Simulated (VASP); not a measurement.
# Zr8P15 (a cell with a defect) in VASP: single point with PBE

Aim: the single point of Zr8P15 (a cell with a defect) with PBE.

Program: VASP 6.6.1. These are calculated values, not measurements. Logs are shortened: lines on timing, memory, paths and dates and some standing lists are left out, and cuts for length are marked.

## (1) The cell of the first run

The cell holds a defect, 23 atoms: a = 6.570 Å, b = 7.104 Å, c = 8.844 Å, α = 90.00°, β = 90.00°, γ = 90.00°.

## (2) Single point, PBE

INCAR

```
PREC = Accurate ; ENCUT = 400
EDIFF = 1E-6 ; ISMEAR = -1
SIGMA = 0.05 ; LREAL = F
LASPH = T ; NELM = 120
ALGO = Normal ; ISIF = 2
LWAVE = F ; LCHARG = F
GGA = PE ; NBANDS = 102
GGA_COMPAT = F
```

KPOINTS

```
regular mesh
0
Gamma
  2 2 2
```

POSCAR

```
Zr8P15
1.0
    6.5698380000      0.0000000000      0.0000000000
    0.0000000000      7.1039080000      0.0000000000
    0.0000000000      0.0000000000      8.8442840000
Zr P
8 15
Direct
    0.2858524061      0.1249220851      0.1641070097
    0.2202906677      0.3743543695      0.6569742672
    0.7817786375      0.1171377782      0.3394919250
    0.7282171950      0.3743725285      0.8363947833
    0.2858680838      0.6238970156      0.1641261181
    0.2123811881      0.8743179106      0.6596683236
    0.7818395218      0.6316288161      0.3394734950
    0.7152173311      0.8744065942      0.8337960427
    0.8995311604      0.1281555167      0.6441030161
    0.6003070395      0.3743535248      0.1547813254
    0.4086600004      0.1296386440      0.8488009883
    0.0901997888      0.3744222194      0.3529397066
    0.8937476084      0.1244759927      0.0409860199
    0.4008281483      0.1278375227      0.4636384359
    0.1129149608      0.3744106765      0.9589165160
    0.8994879326      0.6206247322      0.6440470478
    0.5998214872      0.8744206710      0.1433030644
    0.4086119018      0.6191157036      0.8488603487
    0.1003218040      0.8744797934      0.3498568115
    0.8938358906      0.6243729508      0.0409709819
    0.5941584861      0.8743516949      0.5401592712
    0.4009505257      0.6206694963      0.4635653943
    0.1050310525      0.8744143364      0.9599016721
```

Potentials or basis: VASP PAW PBE potentials, release 64 (Zr_sv, P).

On the command line:

```console
> cat potpaw_PBE.64/Zr_sv/POTCAR potpaw_PBE.64/P/POTCAR > POTCAR
> mpirun -np 1 vasp_std > vasp.out
```

OUTCAR:

```text
PREC = Accurate
   ENCUT = 400
   EDIFF = 1E-6
   ISMEAR = -1
   LREAL = F
   LASPH = T
   NELM = 120
   ISIF = 2
   GGA = PE

 ion  position               nearest neighbor table
   1  0.286  0.125  0.164-  19 2.71  10 2.72  17 2.73  12 2.75  14 2.75  15 2.78  13 2.80  23 2.80
                            11 2.90   5 3.54   5 3.56   3 3.61   3 3.66
   2  0.220  0.374  0.657-  22 2.72  14 2.72  11 2.73  18 2.73   9 2.74  16 2.74  15 2.76  12 2.82
                             6 3.55   6 3.55   4 3.60   4 3.70
   3  0.782  0.117  0.339-  19 2.71  17 2.72  10 2.73  12 2.73  14 2.73  13 2.74  21 2.76   9 2.80
                             7 3.45   1 3.61   7 3.65   1 3.66
   4  0.728  0.374  0.836-   9 2.69  16 2.69  11 2.73  18 2.73  15 2.75  13 2.76  20 2.76  10 2.94
                             8 3.55   8 3.55   2 3.60   2 3.70
   5  0.286  0.624  0.164-  19 2.71  10 2.72  17 2.73  12 2.75  22 2.75  15 2.78  20 2.80  23 2.80
                            18 2.90   1 3.54   1 3.56   7 3.61   7 3.66
   6  0.212  0.874  0.660-  21 2.72  16 2.74   9 2.74  23 2.75  18 2.78  11 2.78  14 2.79  22 2.79
                            19 2.84   2 3.55   2 3.55   8 3.61   8 3.64
   7  0.782  0.632  0.339-  19 2.71  17 2.72  10 2.73  12 2.73  22 2.73  20 2.74  21 2.76  16 2.80
                             3 3.45   5 3.61   3 3.65   5 3.66
   8  0.715  0.874  0.834-  11 2.71  18 2.71  21 2.72   9 2.74  16 2.74  23 2.79  20 2.81  13 2.81
                            17 2.84   4 3.55   4 3.55   6 3.61   6 3.64
   9  0.900  0.128  0.644-   4 2.69   6 2.74   2 2.74   8 2.74   3 2.80  21 2.85
  10  0.600  0.374  0.155-   1 2.72   5 2.72   3 2.73   7 2.73  13 2.81  20 2.81   4 2.94
  11  0.409  0.130  0.849-   8 2.71   2 2.73   4 2.73  15 2.78   6 2.78  23 2.87   1 2.90
  12  0.090  0.374  0.353-   7 2.73   3 2.73   5 2.75   1 2.75   2 2.82  22 2.86  14 2.86
  13  0.894  0.124  0.041-  23 2.37  15 2.40   3 2.74   4 2.76  17 2.78   1 2.80  10 2.81   8 2.81

  14  0.401  0.128  0.464-  21 2.31   2 2.72   3 2.73   1 2.75   6 2.79  19 2.85  12 2.86
  15  0.113  0.374  0.959-  20 2.40  13 2.40   4 2.75   2 2.76   1 2.78   5 2.78  18 2.78  11 2.78

  16  0.899  0.621  0.644-   4 2.69   6 2.74   2 2.74   8 2.74   7 2.80  21 2.85
  17  0.600  0.874  0.143-   3 2.72   7 2.72   1 2.73   5 2.73  13 2.78  20 2.78   8 2.84
  18  0.409  0.619  0.849-   8 2.71   2 2.73   4 2.73  15 2.78   6 2.78  23 2.87   5 2.90
  19  0.100  0.874  0.350-   1 2.71   5 2.71   3 2.71   7 2.71   6 2.84  14 2.85  22 2.86
  20  0.894  0.624  0.041-  23 2.37  15 2.40   7 2.74   4 2.76  17 2.78   5 2.80  10 2.81   8 2.81

  21  0.594  0.874  0.540-  14 2.31  22 2.31   8 2.72   6 2.72   3 2.76   7 2.76  16 2.85   9 2.85

  22  0.401  0.621  0.464-  21 2.31   2 2.72   7 2.73   5 2.75   6 2.79  19 2.86  12 2.86
  23  0.105  0.874  0.960-  20 2.37  13 2.37   6 2.75   8 2.79   1 2.80   5 2.80  18 2.87  11 2.87

  LATTYP: Found a simple orthorhombic cell.
 ALAT       =     6.5698380000
 B/A-ratio  =     1.0812911977
 C/A-ratio  =     1.3461951421

  Lattice vectors:

 A1 = (   6.5698380000,   0.0000000000,   0.0000000000)
 A2 = (   0.0000000000,   7.1039080000,   0.0000000000)
 A3 = (   0.0000000000,   0.0000000000,   8.8442840000)

Analysis of symmetry for initial positions (statically):
=====================================================================
 Subroutine PRICEL returns:
 Original cell was already a primitive cell.

 Routine SETGRP: Setting up the symmetry group for a
 simple orthorhombic supercell.

 Subroutine GETGRP returns: Found  1 space group operations
 (whereof  1 operations were pure point group operations)
 out of a pool of  8 trial point group operations.

The static configuration has the point symmetry C_1 .

Analysis of symmetry for dynamics (positions and initial velocities):
=====================================================================
 Subroutine PRICEL returns:
 Original cell was already a primitive cell.

 Routine SETGRP: Setting up the symmetry group for a
 simple orthorhombic supercell.

 Subroutine GETGRP returns: Found  1 space group operations
 (whereof  1 operations were pure point group operations)
 out of a pool of  8 trial point group operations.

The dynamic configuration has the point symmetry C_1 .

 Subroutine INISYM returns: Found  1 space group operations
 (whereof  1 operations are pure point group operations),
 and found     1 'primitive' translations

----------------------------------------------------------------------------------------

                                     Primitive cell

[... 66 lines left out ...]
 Grid dimensions read from file:
 generate k-points for:    2    2    2

 Generating k-lattice:

  Cartesian coordinates                     Fractional coordinates (reciprocal lattice)
     0.076105377  0.000000000  0.000000000     0.500000000  0.000000000  0.000000000
     0.000000000  0.070383794  0.000000000     0.000000000  0.500000000  0.000000000
     0.000000000  0.000000000  0.056533689     0.000000000  0.000000000  0.500000000

  Length of vectors
     0.076105377  0.070383794  0.056533689

  Shift w.r.t. Gamma in fractional coordinates (k-lattice)
     0.000000000  0.000000000  0.000000000

 Subroutine IBZKPT returns following result:
 ===========================================

 Found      8 irreducible k-points:

 Following reciprocal coordinates:
            Coordinates               Weight
  0.000000  0.000000  0.000000      1.000000
  0.500000  0.000000  0.000000      1.000000
  0.000000  0.500000  0.000000      1.000000
  0.500000  0.500000  0.000000      1.000000
  0.000000  0.000000  0.500000      1.000000
  0.500000  0.000000  0.500000      1.000000
  0.000000  0.500000  0.500000      1.000000
  0.500000  0.500000  0.500000      1.000000
   k-points           NKPTS =      8   k-points in BZ     NKDIM =      8   number of bands    NBANDS=    102
   number of dos      NEDOS =    301   number of ions     NIONS =     23
   total plane-waves  NPLWV = 138240
   dimension x,y,z NGX =    48 NGY =   48 NGZ =   60
   dimension x,y,z NGXF=    96 NGYF=   96 NGZF=  120
   ions per type =               8  15
   NGX,Y,Z   is equivalent  to a cutoff of  12.15, 11.23, 11.28 a.u.
   NGXF,Y,Z  is equivalent  to a cutoff of  24.29, 22.47, 22.56 a.u.
 SYSTEM =  unknown system
   PREC   = accura    normal or accurate (medium, high low for compatibility)
   ISTART =      0    job   : 0-new  1-cont  2-samecut
   ICHARG =      2    charge: 1-file 2-atom 10-const
   ISPIN  =      1    spin polarized calculation?
   LNONCOLLINEAR =      F non collinear calculations
   LSORBIT =      F    spin-orbit coupling
   LASPH  =      T    aspherical Exc in radial PAW
   ENCUT  =  400.0 eV  29.40 Ry    5.42 a.u.  10.71 11.58 14.42*2*pi/ulx,y,z
   NELM   =    120;   NELMIN=  2; NELMDL= -5     # of ELM steps
   EDIFF  = 0.1E-05   stopping-criterion for ELM
   LREAL  =      F    real-space projection
   EDIFFG = 0.1E-04   stopping-criterion for IOM
   NSW    =      0    number of steps for IOM
   IBRION =     -1    ionic relax: 0-MD 1-quasi-New 2-CG
   NFREE  =      0    steps in history (QN), initial steepest desc. (CG)
   ISIF   =      2    stress and relaxation
   ISYM   =      2    0-nonsym 1-usesym 2-fastsym
   POTIM  = 0.5000    time-step for ionic-motion
   TEBEG  =    0.0;   TEEND  =   0.0 temperature during run
   PSTRESS=    0.0 pullay stress
   NELECT =     171.0000    total number of electrons
   NUPDOWN=      -1.0000    fix difference up-down
   EMIN   =  10.00;   EMAX   =-10.00  energy-range for DOS
   EFERMI =   0.00;   METHOD = LEGACY
   ISMEAR =    -1;   SIGMA  =   0.05  broadening in eV -4-tet -1-fermi 0-gaus
   EFERMI_NEDOS =   21; number of points for ismear=-14 and -15
   IALGO  =     38    algorithm
   IMIX   =      4    mixing-type and parameters
     AMIX     =   0.40;   BMIX     =  1.00
     AMIX_MAG =   1.60;   BMIX_MAG =  1.00
  volume/ion in A,a.u.               =      17.95       121.11
  Fermi-wavevector in a.u.,A,eV,Ry     =   1.220399  2.306220 20.264172  1.489375
  Thomas-Fermi vector in A             =   2.355618
   LORBIT       =      0    0 simple, 1 ext, 2 COOP (PROOUT), +10 PAW based schemes
   GGA     = PE    functional components
   LHFCALC =     F    Hartree Fock is set to
   AEXX    =    0.0000 exact exchange contribution
   IVDW    =     0    specifies the selected vdW correction
   LEPSILON=     F    determine dielectric tensor
   LRPA    =     F    only Hartree local field effects (RPA)
 non-spin polarized calculation
  energy-cutoff  :      400.00
  volume of cell :      412.78
 maximum number of plane-waves:      7531
 NGX is ok and might be reduce to    48
   NGX = 21   NGY = 23   NGZ = 29

 number of electron     171.0000000 magnetization

 Free energy of the ion-electron system (eV)
  ---------------------------------------------------
  ext. energy  EPLUGINS =         0.00000000
  ---------------------------------------------------
  free energy    TOTEN  =      -171.35181720 eV

  energy without entropy =     -171.30954011  energy(sigma->0) =     -171.33067866

 E-fermi :   8.8689     XC(G=0): -11.0527

 val. band max:        8.7488730725   @ k =   0.5000   0.0000   0.0000
 cond. band min:       8.8769575539   @ k =   0.0000   0.0000   0.5000
 fundamental gap:      0.1280844814
 Fermi energy:         8.8688657827

 k-point     1 :       0.0000    0.0000    0.0000
  band No.  band energies     occupation
      1     -40.3941      2.00000
      2     -40.2905      2.00000
      3     -40.2764      2.00000
      4     -40.2723      2.00000
      5     -40.2705      2.00000
      6     -40.2578      2.00000
[... 789 lines left out ...]
     96      11.0186      0.00000
     97      11.0402      0.00000
 [bands above 97 left out]

------------------------ aborting loop because EDIFF is reached ----------------------------------------

  FORCE on cell =-STRESS in cart. coord.  units (eV):
  Direction    XX          YY          ZZ          XY          YZ          ZX
  --------------------------------------------------------------------------------------
  -------------------------------------------------------------------------------------
  Total      -12.3591983     -7.1840661    -11.5505324     -0.0057776     -0.0181657      1.8661863
  in kB      -47.9718219    -27.8847165    -44.8330118     -0.0224257     -0.0705097      7.2435408
  external PRESSURE =     -40.2298500 kB  Pullay stress =       0.0000000 kB

 VOLUME and BASIS-vectors are now :
 -----------------------------------------------------------------------------
  energy-cutoff  :      400.00
  volume of cell :      412.78
      direct lattice vectors                 reciprocal lattice vectors
     6.569838000  0.000000000  0.000000000     0.152210755  0.000000000  0.000000000
     0.000000000  7.103908000  0.000000000     0.000000000  0.140767589  0.000000000
     0.000000000  0.000000000  8.844284000     0.000000000  0.000000000  0.113067378

 POSITION                                       TOTAL-FORCE (eV/Angst)
 -----------------------------------------------------------------------------------
      1.87800      0.88743      1.45141         0.003531      0.007781     -0.005432
      1.44727      2.65938      5.81047         0.002412     -0.000537     -0.001967
      5.13616      0.83214      3.00256        -0.006689      0.007698     -0.001579
      4.78427      2.65951      7.39731         0.004870      0.001862      0.003178
      1.87811      4.43211      1.45158         0.004124     -0.006565     -0.005093
      1.39531      6.21107      5.83429         0.013766      0.000479      0.005900
[... 15 lines left out ...]
      2.63418      4.40918      4.09990         0.019283      0.031750      0.015840
      0.69004      6.21176      8.48964        -0.028961     -0.000053      0.017033
 -----------------------------------------------------------------------------------
    total drift:                               -0.000193      0.000108     -0.000420

  FREE ENERGIE OF THE ION-ELECTRON SYSTEM (eV)
  ---------------------------------------------------
  free  energy   TOTEN  =      -171.3518172046 eV

  energy  without entropy=     -171.3095401093  energy(sigma->0) =     -171.33067866
```

It took 8.2 min on 1 thread of Oxide Virtual Turin-like, shared host; peak memory 0.41 GiB.

Results:

```yaml
Free_energy: -171.3518 eV
Pressure: -4.0 GPa
Largest_force: 0.050 eV/Å
Band_gap_on_the_k_mesh: zero (an odd number of electrons rules out a gap without spin polarisation)
```

Forces on the atoms (eV/Å):
```
Zr   0.004  0.008 -0.005
Zr   0.002 -0.001 -0.002
Zr  -0.007  0.008 -0.002
Zr   0.005  0.002  0.003
Zr   0.004 -0.007 -0.005
Zr   0.014  0.000  0.006
Zr  -0.008 -0.006 -0.004
Zr  -0.003 -0.001  0.012
P   -0.004  0.002 -0.006
P   -0.007  0.002  0.004
P    0.002 -0.003 -0.008
P    0.001 -0.001  0.003
P    0.026 -0.010 -0.013
P    0.020 -0.026  0.010
P   -0.017  0.000  0.013
P   -0.002 -0.004 -0.002
P   -0.003 -0.001  0.010
P    0.004  0.003 -0.010
P   -0.003 -0.001 -0.001
P    0.025  0.008 -0.013
P   -0.044 -0.003 -0.023
P    0.019  0.032  0.016
P   -0.029  0.000  0.017
```

Caveat: the k points lie up to 0.48 Å⁻¹ apart, too coarse for converged energies and pressures of a metal.

The gap in the log of VASP goes by the Fermi energy; the results here count the filled bands.